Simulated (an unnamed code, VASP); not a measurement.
## SiO2 in VASP and in the unnamed code

```
CELL_PARAMETERS angstrom
5.06907 0.00000 0.00000
-2.53454 4.38995 0.00000
0.00000 0.00000 8.55849
ATOMIC_POSITIONS crystal
Si 0.33848 0.66935 0.43552
Si 0.34185 0.67816 0.06293
Si 0.66136 0.32593 0.55947
Si 0.65604 0.32722 0.93300
O 0.40699 0.99547 0.99874
O 0.34294 0.67803 0.25279
O 0.66449 0.32690 0.75421
O 0.00745 0.58574 0.50421
O 0.57650 0.58464 0.00052
O 0.57460 0.99417 0.49724
O 0.42242 0.42918 0.49461
O 0.99682 0.41685 0.00328
```

Change from the starting cell: atoms moved at random, drawn with an rms of 0.05 Å.

Alike in both runs: task single point; functional PBE; k mesh 6 × 6 × 3; occupations fermi-dirac, width 0.05 eV; no spin polarisation.

|  | VASP | unnamed code |
| --- | --- | --- |
| version | VASP 6.6.1 | unnamed code |
| potentials or method | VASP PAW PBE potentials, release 64 (Si, O) | unnamed-code PAW |
| plane-wave cutoff (eV) | 520 | 420 |
| valence electrons in the cell | 64 | 64 |

```csv
,VASP,unnamed code,unnamed code less VASP
gap on the k mesh at the Fermi level (eV),5.40,5.39,-0.002
least direct gap on the mesh (eV),5.41,5.41,-0.002
pressure (GPa),4.5,4.4,-0.07
"traceless stress, the component that is largest in VASP (GPa)",-3.28,-3.28,+0.005
rms of the force components (eV/Å),1.519,1.507,-0.0115
```

Atom by atom the forces differ by 0.016 eV/Å (rms over components). With one functional, cell and mesh, what is left measures potentials, basis and numerics.

Noted on the unnamed code's run: odd divisions of the mesh miss points on the zone boundary, where band edges often lie, so the gap on the mesh can be too wide.

Time and hardware:

|  | VASP | unnamed code |
| --- | --- | --- |
| wall time | not given | 12 s |
| run on | 1 core | 4 threads |
| processor | Intel Xeon Platinum 8259CL (Skylake/Cascade Lake) | Intel Xeon Platinum 8259CL (Skylake/Cascade Lake) |
| launch command | `mpirun -np 1 vasp_std > vasp.out` | `dft run input.yaml --threads 4 --pin off --max-ram 10240MiB --backend cpu --events-out ev --progress --plain --runs-dir out` |

Each run was timed once on a host shared with other jobs, which can slow it. A run may also have computed things that aren't shown. The unnamed code was a development build. These times show the scale of the cost.
